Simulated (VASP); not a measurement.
# Ge in VASP: single point with LDA

Aim: the single point of Ge with LDA.

All numbers are computed with VASP 6.6.1; they aren't measurements. Logs are shortened: lines on timing, memory, paths and dates and some standing lists are left out, and cuts for length are marked.

### Step 1. The cell of the first run

The cell holds a slab with vacuum, 4 atoms: a = 3.975 Å, b = 3.975 Å, c = 19.618 Å, α = 90.00°, β = 90.00°, γ = 120.00°.

### Step 2. Single point, LDA

INCAR

```
  PREC = Accurate
  ENCUT = 410
  EDIFF = 1E-6
  ISMEAR = 0
  SIGMA = 0.1
  LREAL = F
  LASPH = T
  NELM = 120
  ALGO = Normal
  ISIF = 2
  LWAVE = F
  LCHARG = F
  LDIPOL = T
  IDIPOL = 3
  DIPOL = 0.5 0.5 0.310
  GGA = CA
  NBANDS = 36
  GGA_COMPAT = F
  NELMDL = -8
```

KPOINTS

```
Automatic mesh
0
Gamma
  9 9 1
```

POSCAR

```
Ge
1.0
    3.9749475856      0.0000000000      0.0000000000
   -1.9874737928      3.4424055879      0.0000000000
    0.0000000000      0.0000000000     19.6181517136
Ge
4
Direct
    0.3333333333      0.6666666667      0.2038928059
    0.0000000000      0.0000000000      0.2452515838
    0.0000000000      0.0000000000      0.3764881450
    0.6666666667      0.3333333333      0.4138081830
```

Potentials or basis: VASP PAW LDA potentials, release 64 (Ge_d).

Started as:

```
$ cat potpaw_LDA.64/Ge_d/POTCAR > POTCAR
$ mpirun -np 1 vasp_std > vasp.out
```

OUTCAR:

```text
PREC = Accurate
   ENCUT = 410
   EDIFF = 1E-6
   ISMEAR = 0
   LREAL = F
   LASPH = T
   NELM = 120
   ISIF = 2
   GGA = CA
   NELMDL = -8

 ion  position               nearest neighbor table
   1  0.333  0.667  0.204-   2 2.43   2 2.43   2 2.43
   2  0.000  0.000  0.245-   1 2.43   1 2.43   1 2.43   3 2.57
   3  0.000  0.000  0.376-   4 2.41   4 2.41   4 2.41   2 2.57
   4  0.667  0.333  0.414-   3 2.41   3 2.41   3 2.41

  LATTYP: Found a hexagonal cell.
 ALAT       =     3.9749475856
 C/A-ratio  =     4.9354491578

  Lattice vectors:

 A1 = (   3.9749475856,   0.0000000000,   0.0000000000)
 A2 = (  -1.9874737928,   3.4424055879,   0.0000000000)
 A3 = (   0.0000000000,   0.0000000000,  19.6181517136)

Analysis of symmetry for initial positions (statically):
=====================================================================
 Subroutine PRICEL returns:
 Original cell was already a primitive cell.

 Routine SETGRP: Setting up the symmetry group for a
 hexagonal supercell.

 Subroutine GETGRP returns: Found  6 space group operations
 (whereof  6 operations were pure point group operations)
 out of a pool of 24 trial point group operations.

The static configuration has the point symmetry C_3v.

Analysis of symmetry for dynamics (positions and initial velocities):
=====================================================================
 Subroutine PRICEL returns:
 Original cell was already a primitive cell.

 Routine SETGRP: Setting up the symmetry group for a
 hexagonal supercell.

 Subroutine GETGRP returns: Found  6 space group operations
 (whereof  6 operations were pure point group operations)
 out of a pool of 24 trial point group operations.

The dynamic configuration has the point symmetry C_3v.

 Subroutine INISYM returns: Found  6 space group operations
 (whereof  6 operations are pure point group operations),
 and found     1 'primitive' translations

----------------------------------------------------------------------------------------

                                     Primitive cell

  volume of cell :     268.4427

  direct lattice vectors                    reciprocal lattice vectors
     3.974947586  0.000000000  0.000000000     0.251575644  0.145247266  0.000000000
    -1.987473793  3.442405588  0.000000000     0.000000000  0.290494532  0.000000000
     0.000000000  0.000000000 19.618151714     0.000000000  0.000000000  0.050973201

  length of vectors
     3.974947586  3.974947586 19.618151714     0.290494532  0.290494532  0.050973201

  position of ions in fractional coordinates (direct lattice)
     0.333333333  0.666666667  0.203892806
     0.000000000  0.000000000  0.245251584
     0.000000000  0.000000000  0.376488145
     0.666666667  0.333333333  0.413808183

  ion indices of the primitive-cell ions
   primitive index   ion index
                 1           1
                 2           2
                 3           3
                 4           4

----------------------------------------------------------------------------------------

 KPOINTS: Automatic mesh

Automatic generation of k-mesh.
 Grid dimensions read from file:
 generate k-points for:    9    9    1

 Generating k-lattice:

  Cartesian coordinates                     Fractional coordinates (reciprocal lattice)
     0.027952849  0.016138585  0.000000000     0.111111111  0.000000000  0.000000000
     0.000000000  0.032277170  0.000000000     0.000000000  0.111111111  0.000000000
     0.000000000  0.000000000  0.050973201     0.000000000  0.000000000  1.000000000

  Length of vectors
     0.032277170  0.032277170  0.050973201

  Shift w.r.t. Gamma in fractional coordinates (k-lattice)
     0.000000000  0.000000000  0.000000000

 Subroutine IBZKPT returns following result:
 ===========================================

 Found     12 irreducible k-points:

 Following reciprocal coordinates:
            Coordinates               Weight
  0.000000  0.000000  0.000000      1.000000
  0.111111 -0.000000  0.000000      6.000000
  0.222222  0.000000  0.000000      6.000000
  0.333333  0.000000  0.000000      6.000000
  0.444444  0.000000  0.000000      6.000000
  0.111111  0.111111  0.000000      6.000000
  0.222222  0.111111  0.000000     12.000000
  0.333333  0.111111  0.000000     12.000000
  0.444444  0.111111  0.000000      6.000000
  0.222222  0.222222  0.000000      6.000000
  0.333333  0.222222  0.000000     12.000000
  0.333333  0.333333  0.000000      2.000000
   k-points           NKPTS =     12   k-points in BZ     NKDIM =     12   number of bands    NBANDS=     36
   number of dos      NEDOS =    301   number of ions     NIONS =      4
   total plane-waves  NPLWV = 109760
   dimension x,y,z NGX =    28 NGY =   28 NGZ =  140
   dimension x,y,z NGXF=    56 NGYF=   56 NGZF=  280
   ions per type =               4
   NGX,Y,Z   is equivalent  to a cutoff of  11.71, 11.71, 11.86 a.u.
   NGXF,Y,Z  is equivalent  to a cutoff of  23.42, 23.42, 23.73 a.u.
 SYSTEM =  unknown system
   PREC   = accura    normal or accurate (medium, high low for compatibility)
   ISTART =      0    job   : 0-new  1-cont  2-samecut
   ICHARG =      2    charge: 1-file 2-atom 10-const
   ISPIN  =      1    spin polarized calculation?
   LNONCOLLINEAR =      F non collinear calculations
   LSORBIT =      F    spin-orbit coupling
   LASPH  =      T    aspherical Exc in radial PAW
   ENCUT  =  410.0 eV  30.13 Ry    5.49 a.u.   6.56  6.56 32.39*2*pi/ulx,y,z
   NELM   =    120;   NELMIN=  2; NELMDL= -8     # of ELM steps
   EDIFF  = 0.1E-05   stopping-criterion for ELM
   LREAL  =      F    real-space projection
   EDIFFG = 0.1E-04   stopping-criterion for IOM
   NSW    =      0    number of steps for IOM
   IBRION =     -1    ionic relax: 0-MD 1-quasi-New 2-CG
   NFREE  =      0    steps in history (QN), initial steepest desc. (CG)
   ISIF   =      2    stress and relaxation
   ISYM   =      2    0-nonsym 1-usesym 2-fastsym
   POTIM  = 0.5000    time-step for ionic-motion
   TEBEG  =    0.0;   TEEND  =   0.0 temperature during run
   PSTRESS=    0.0 pullay stress
   NELECT =      56.0000    total number of electrons
   NUPDOWN=      -1.0000    fix difference up-down
   EMIN   =  10.00;   EMAX   =-10.00  energy-range for DOS
   EFERMI =   0.00;   METHOD = LEGACY
   ISMEAR =     0;   SIGMA  =   0.10  broadening in eV -4-tet -1-fermi 0-gaus
   EFERMI_NEDOS =   21; number of points for ismear=-14 and -15
   IALGO  =     38    algorithm
   IMIX   =      4    mixing-type and parameters
     AMIX     =   0.40;   BMIX     =  1.00
     AMIX_MAG =   1.60;   BMIX_MAG =  1.00
  volume/ion in A,a.u.               =      67.11       452.89
  Fermi-wavevector in a.u.,A,eV,Ry     =   0.970928  1.834788 12.826226  0.942701
  Thomas-Fermi vector in A             =   2.101103
   LORBIT       =      0    0 simple, 1 ext, 2 COOP (PROOUT), +10 PAW based schemes
   GGA     = CA    functional components
   LHFCALC =     F    Hartree Fock is set to
   AEXX    =    0.0000 exact exchange contribution
   IVDW    =     0    specifies the selected vdW correction
   LEPSILON=     F    determine dielectric tensor
   LRPA    =     F    only Hartree local field effects (RPA)
 non-spin polarized calculation
 Gauss-broadening in eV      SIGMA  =   0.10
  energy-cutoff  :      410.00
  volume of cell :      268.44
 maximum number of plane-waves:      5129
 NGX is ok and might be reduce to    28

 dipolmoment           0.000000      0.000000      0.074351 electrons x Angstroem

 number of electron      56.0000009 magnetization

 dipolmoment           0.000000      0.000000     -0.006330 electrons x Angstroem

 Free energy of the ion-electron system (eV)
  ---------------------------------------------------
  ext. energy  EPLUGINS =         0.00000000
  ---------------------------------------------------
  free energy    TOTEN  =       -18.97075610 eV

  energy without entropy =      -18.96884332  energy(sigma->0) =      -18.96979971

 E-fermi :  -1.7644     XC(G=0):  -4.2182

 val. band max:       -1.8651139265   @ k =   0.3333   0.3333   0.0000
 cond. band min:      -1.6905495419   @ k =   0.0000   0.0000   0.0000
 fundamental gap:      0.1745643846
 Fermi energy:        -1.7644175100

 k-point     1 :       0.0000    0.0000    0.0000
  band No.  band energies     occupation
      1     -26.3758      2.00000
      2     -26.3758      2.00000
      3     -26.3522      2.00000
      4     -26.3151      2.00000
      5     -26.3151      2.00000
      6     -26.2328      2.00000
[... 28 lines left out ...]
     35       2.4595      0.00000
     36       2.6801      0.00000

 k-point     2 :       0.1111   -0.0000    0.0000
  band No.  band energies     occupation
      1     -26.3827      2.00000
      2     -26.3795      2.00000
      3     -26.3526      2.00000
      4     -26.3091      2.00000
      5     -26.3074      2.00000
      6     -26.2345      2.00000
[... 28 lines left out ...]
     35       2.8373      0.00000
     36       3.0558      0.00000

 k-point     3 :       0.2222    0.0000    0.0000
  band No.  band energies     occupation
      1     -26.3924      2.00000
      2     -26.3859      2.00000
      3     -26.3559      2.00000
      4     -26.2975      2.00000
      5     -26.2955      2.00000
      6     -26.2370      2.00000
[... 28 lines left out ...]
     35       3.2736      0.00000
     36       3.7006      0.00000
[... 274 lines left out ...]
 k-point    11 :       0.3333    0.2222    0.0000
  band No.  band energies     occupation
      1     -26.4094      2.00000
      2     -26.3951      2.00000
      3     -26.3617      2.00000
      4     -26.2845      2.00000
      5     -26.2610      2.00000
      6     -26.2470      2.00000
[... 28 lines left out ...]
     35       4.4107      0.00000
     36       5.1415      0.00000

 k-point    12 :       0.3333    0.3333    0.0000
  band No.  band energies     occupation
      1     -26.4138      2.00000
      2     -26.3955      2.00000
      3     -26.3617      2.00000
      4     -26.2816      2.00000
      5     -26.2591      2.00000
      6     -26.2387      2.00000
[... 28 lines left out ...]
     35       4.8489      0.00000
     36       5.1829      0.00000

------------------------ aborting loop because EDIFF is reached ----------------------------------------

 vacuum level on the upper side and lower side of the slab       (xc-potential included)        -0.173        -0.094

  FORCE on cell =-STRESS in cart. coord.  units (eV):
  Direction    XX          YY          ZZ          XY          YZ          ZX
  --------------------------------------------------------------------------------------
  -------------------------------------------------------------------------------------
  Total       -0.8393281     -0.8393281     -0.4169657     -0.0000000      0.0000000      0.0000000
  in kB       -5.0094587     -5.0094587     -2.4886247     -0.0000000      0.0000000      0.0000000
  external PRESSURE =      -4.1691807 kB  Pullay stress =       0.0000000 kB

 VOLUME and BASIS-vectors are now :
 -----------------------------------------------------------------------------
  energy-cutoff  :      410.00
  volume of cell :      268.44
      direct lattice vectors                 reciprocal lattice vectors
     3.974947586  0.000000000  0.000000000     0.251575644  0.145247266  0.000000000
    -1.987473793  3.442405588  0.000000000     0.000000000  0.290494532  0.000000000
     0.000000000  0.000000000 19.618151714     0.000000000  0.000000000  0.050973201

 POSITION                                       TOTAL-FORCE (eV/Angst)
 -----------------------------------------------------------------------------------
     -0.00000      2.29494      4.00000         0.000000      0.000000      0.283386
      0.00000      0.00000      4.81138         0.000000      0.000000     -0.293903
      0.00000      0.00000      7.38600        -0.000000     -0.000000     -0.006412
      1.98747      1.14747      8.11815         0.000000      0.000000      0.016929
 -----------------------------------------------------------------------------------
    total drift:                               -0.000000      0.000001      0.001335

  FREE ENERGIE OF THE ION-ELECTRON SYSTEM (eV)
  ---------------------------------------------------
  free  energy   TOTEN  =       -18.9707560959 eV

  energy  without entropy=      -18.9688433247  energy(sigma->0) =      -18.96979971

 vacuum level on the upper side and lower side of the slab         2.918         3.000
```

It took 2.4 min on 1 thread of Intel Xeon 8481C, shared host; peak memory 0.27 GiB.

What came out:

```yaml
Free_energy: -18.9708 eV
Largest_force: 0.294 eV/Å
Band_gap_on_the_k_mesh: zero (bands 28 and 29 overlap by 0.17 eV)
```

Forces in eV/Å, atoms in the order of the input:
```
Ge   0.000  0.000  0.283
Ge   0.000  0.000 -0.294
Ge   0.000  0.000 -0.006
Ge   0.000  0.000  0.017
```

The gap in the log of VASP goes by the Fermi energy; the results here count the filled bands.